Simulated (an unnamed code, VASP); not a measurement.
## One calculation of AlN, two programs

Contents of POSCAR:

```
AlN
1.0
    0.0000000000      1.9986797676      1.9986797676
    1.9986797676      0.0000000000      1.9986797676
    1.9986797676      1.9986797676      0.0000000000
Al N
1 1
Direct
    0.0000000000      0.0000000000      0.0000000000
    0.5000000000      0.5000000000      0.5000000000
```

Contents of INCAR.step1:

```
ALGO = Normal
EDIFF = 1E-5
ENCUT = 520
GGA = PE
ISIF = 2
ISMEAR = 0
LASPH = T
LREAL = F
LWAVE = T
NBANDS = 11
NELM = 100
PREC = Accurate
SIGMA = 0.01
```

INCAR.step2

```
ALGO = Normal
EDIFF = 1E-6
ENCUT = 520
GGA = PE
HFSCREEN = 0.2079
ISIF = 2
ISMEAR = 0
ISTART = 1
LASPH = T
LCHARG = T
LELF = T
LHFCALC = T
LREAL = F
LVHAR = T
LWAVE = F
NBANDS = 11
NELM = 100
PREC = Accurate
PRECFOCK = Normal
SIGMA = 0.01
```

The input KPOINTS:

```
k-points
0
Gamma
  8 8 8
```

Input for the unnamed code:

```yaml
crystal:
  lattice:
    - [0.0, 1.9986797676, 1.9986797676]
    - [1.9986797676, 0.0, 1.9986797676]
    - [1.9986797676, 1.9986797676, 0.0]
  atoms:
    - { symbol: Al, position: [0.0, 0.0, 0.0] }
    - { symbol: "N", position: [0.5, 0.5, 0.5] }
kpoints:
  mp_grid: { grid: [8, 8, 8] }
  band_path:
    path:
      - [0.0, 0.0, 0.0]
      - [0.5, 0.0, 0.5]
      - [0.625, 0.25, 0.625]
      - [0.375, 0.375, 0.75]
      - [0.5, 0.5, 0.5]
      - [0.5, 0.25, 0.75]
      - [0.0, 0.5, 0.5]
    npoints: 1
hamiltonian:
  xc: hse06
scf:
  occupations: { method: fixed }
  n_extra_bands: 4
output:
  forces: true
  stress: true
  eigenvalues: true
```

Change from the starting cell: hydrostatic strain -1.0%.

Alike in both runs: task single point; functional HSE06; k mesh 8 × 8 × 8; no spin polarisation.

|  | VASP | unnamed code |
| --- | --- | --- |
| version | VASP 6.6.1 | unnamed code |
| potentials or method | VASP PAW PBE potentials, release 64 (Al, N) | plane waves, PAW |
| plane-wave cutoff (eV) | 520 | 420 |
| occupations | gaussian, width 0.01 eV | fixed |
| valence electrons in the cell | 8 | 8 |

```tsv
	VASP	unnamed code	unnamed code less VASP
gap on the k mesh at the Fermi level (eV)	6.34	6.41	+0.071
pressure (GPa)	7.3	7.3	-0.09
```

The unnamed code's warnings: stress exchange threshold loose, stress scf threshold loose.

Run times:

- unnamed code: 16 s of wall time on 1 NVIDIA H100 GPU, with 2 threads of an AMD EPYC 7R13 (Zen 3).

Each run was timed once on a shared host, so it is rough. A run may also have computed things that aren't shown. The unnamed code was a development build. These times show the scale of the cost.
